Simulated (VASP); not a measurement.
# Sc (P6_3/mmc) in VASP: notebook, part 2 of 2

VASP 6.6.1.

## Step 4: Single point, r2SCAN

Input file POSCAR:

```
Sc
1.0
    3.3280716152      0.0000000000      0.0000000000
   -1.6640358076      2.8821945644      0.0000000000
    0.0000000000      0.0000000000      5.2121495536
Sc
2
Direct
    0.3333333333      0.6666666667      0.2500000000
    0.6666666667      0.3333333333      0.7500000000
```

Input file INCAR.step1:

```
  PREC = Accurate
  ENCUT = 520
  ISMEAR = -1
  SIGMA = 0.1
  LREAL = False
  LASPH = True
  NELM = 80
  NBANDS = 18
  GGA = PE
  ALGO = Normal
  EDIFF = 1E-4
  LWAVE = True
  LCHARG = False
```

Input file INCAR.step2:

```
  PREC = Accurate
  ENCUT = 520
  EDIFF = 1E-6
  ISMEAR = -1
  SIGMA = 0.1
  LREAL = False
  LASPH = True
  NELM = 80
  ALGO = Normal
  ISIF = 2
  LWAVE = False
  LCHARG = False
  METAGGA = R2SCAN
  LMIXTAU = True
  NBANDS = 18
  ISTART = 1
```

Input file KPOINTS:

```
regular mesh
0
Gamma
  16 16 9
```

Potentials or basis: VASP PAW PBE potentials, release 64 (Sc_sv).

Command:

```sh
$ cat potpaw_PBE.64/Sc_sv/POTCAR > POTCAR
$ cp INCAR.step1 INCAR
$ mpirun -np 1 vasp_std > vasp.out
$ cp INCAR.step2 INCAR
$ mpirun -np 1 vasp_std > vasp.out
```

OUTCAR:

```text
PREC = Accurate
   ENCUT = 520
   EDIFF = 1E-6
   ISMEAR = -1
   LREAL = False
   LASPH = True
   NELM = 80
   ISIF = 2
   METAGGA = R2SCAN
   ISTART = 1

 ion  position               nearest neighbor table
   1  0.333  0.667  0.250-   2 3.24   2 3.24   2 3.24   2 3.24   2 3.24   2 3.24
   2  0.667  0.333  0.750-   1 3.24   1 3.24   1 3.24   1 3.24   1 3.24   1 3.24

  LATTYP: Found a hexagonal cell.
 ALAT       =     3.3280716152
 C/A-ratio  =     1.5661170060

[... 192 lines left out ...]
      2     -47.8467      2.00000
      3     -25.7727      2.00000
      4     -25.4219      2.00000
      5     -25.4219      2.00000
      6     -25.3585      2.00000
[... 481 lines left out ...]
      5     -25.5885      2.00000
      6     -25.4984      2.00000
[... 10 lines left out ...]
     17       7.3794      0.00000
     18       7.7836      0.00000

 [... further k-points ...]
[... 5 lines left out ...]
  --------------------------------------------------------------------------------------
  -------------------------------------------------------------------------------------
  Total        0.0583948      0.0583948      0.0566471     -0.0000000      0.0000000      0.0000000
  in kB        1.8713355      1.8713355      1.8153292     -0.0000000      0.0000000      0.0000000
  external PRESSURE =       1.8526667 kB  Pullay stress =       0.0000000 kB

 VOLUME and BASIS-vectors are now :
 -----------------------------------------------------------------------------
  energy-cutoff  :      520.00
  volume of cell :       50.00
      direct lattice vectors                 reciprocal lattice vectors
     3.328071615  0.000000000  0.000000000     0.300474303  0.173478920  0.000000000
    -1.664035808  2.882194564  0.000000000     0.000000000  0.346957840  0.000000000
     0.000000000  0.000000000  5.212149554     0.000000000  0.000000000  0.191859422

 POSITION                                       TOTAL-FORCE (eV/Angst)
 -----------------------------------------------------------------------------------
     -0.00000      1.92146      1.30304         0.000000     -0.000000      0.000000
      1.66404      0.96073      3.90911        -0.000000      0.000000      0.000000
 -----------------------------------------------------------------------------------
    total drift:                               -0.000000      0.000000     -0.000000

  FREE ENERGIE OF THE ION-ELECTRON SYSTEM (eV)
  ---------------------------------------------------
  free  energy   TOTEN  =       -22.7747687117 eV

  energy  without entropy=      -22.6548734894  energy(sigma->0) =      -22.71482110
```

OUTCAR.step1:

```text
PREC = Accurate
   ENCUT = 520
   ISMEAR = -1
   LREAL = False
   LASPH = True
[... 728 lines left out ...]
     -0.00000      1.92146      1.30304        -0.000000     -0.000000      0.000000
      1.66404      0.96073      3.90911         0.000000      0.000000      0.000000
 -----------------------------------------------------------------------------------
    total drift:                               -0.000000      0.000000     -0.000000

  FREE ENERGIE OF THE ION-ELECTRON SYSTEM (eV)
  ---------------------------------------------------
  free  energy   TOTEN  =       -12.5630939176 eV

  energy  without entropy=      -12.4362110376  energy(sigma->0) =      -12.49965248
```

It took 8.3 min on 1 thread of Intel Xeon Platinum 8488C (Sapphire Rapids), shared host; peak memory 0.26 GiB.

What came out:

```yaml
Free_energy: -22.7748 eV
Pressure: 0.2 GPa
Band_gap_on_the_k_mesh: zero (bands 11 and 12 overlap by 1.39 eV)
```

Caveat: the PAW data sets were made with another functional, which shifts forces and pressure a little.

## Step 5: Single point, r2SCAN

POSCAR is that of step 4.

Input file INCAR.step1:

```
SYSTEM = Sc
ALGO = Normal
EDIFF = 1E-4
ENCUT = 520
GGA = PE
ISMEAR = -1
LASPH = .True.
LCHARG = .False.
LREAL = .False.
LWAVE = .True.
NBANDS = 18
NELM = 80
PREC = Accurate
SIGMA = 0.1
```

Input file INCAR.step2:

```
SYSTEM = Sc
ALGO = Normal
EDIFF = 1E-6
ENCUT = 520
ISIF = 2
ISMEAR = -1
ISTART = 1
LASPH = .True.
LCHARG = .False.
LMIXTAU = .True.
LREAL = .False.
LWAVE = .False.
METAGGA = R2SCAN
NBANDS = 18
NELM = 80
PREC = Accurate
SIGMA = 0.1
```

Input file KPOINTS:

```
k-points
0
Gamma
  18 18 10
  0 0 0
```

Command:

```sh
$ cat potpaw_PBE.64/Sc_sv/POTCAR > POTCAR
$ cp INCAR.step1 INCAR
$ mpirun -np 1 vasp_std > vasp.out
$ cp INCAR.step2 INCAR
$ mpirun -np 1 vasp_std > vasp.out
```

Wall time 12 min (1 thread of Intel Xeon Platinum 8488C (Sapphire Rapids), shared host); peak memory 0.3 GiB.

It converged, with:

| Quantity | Value |
| --- | --- |
| Free energy | -22.7748 eV |
| Pressure | 0.2 GPa |
| Band gap on the k mesh | zero (bands 11 and 12 overlap by 1.56 eV) |

Levels at points of the mesh, in eV from the Fermi level:
```
           k point  band 8  band 9  band 10  band 11  band 12  band 13  band 14  band 15
(0.00, 0.00, 0.00)  -28.98   -5.48    -1.69     0.39     1.80     1.80     2.03     2.26
(0.50, 0.00, 0.00)  -29.04   -1.70    -1.12    -0.66    -0.41     1.38     1.56     2.02
(0.00, 0.00, 0.50)  -29.03   -3.88    -3.88     1.07     1.07     1.72     1.72     1.72
(0.50, 0.00, 0.50)  -29.09   -1.51    -1.51     0.04     0.04     1.30     1.30     2.60
```

Caveat: the PAW data sets were made with another functional, which shifts forces and pressure a little.

## Step 6: Overview

| k mesh | smearing | gap on the mesh (eV) | pressure (GPa) |
| --- | --- | --- | --- |
| 11 × 11 × 6 | methfessel-paxton 1 eV | none | 0.1 |
| 12 × 12 × 7 | fermi-dirac 0.1 eV | none | 0.2 |
| 16 × 16 × 9 | fermi-dirac 0.1 eV | none | 0.2 |
| 18 × 18 × 10 | fermi-dirac 0.1 eV | none | 0.2 |

Alike in all rows: task single point; level r2SCAN; potentials or basis VASP PAW PBE potentials, release 64 (Sc_sv); no spin polarisation; cell as given; cutoff (eV) 520.

Caveats: the PAW data sets were made with another functional, which shifts forces and pressure a little; so wide a smearing shifts energies and pressures (at least some runs).

Total energies depend on the potentials used, so only differences within one code and one set of settings carry meaning.
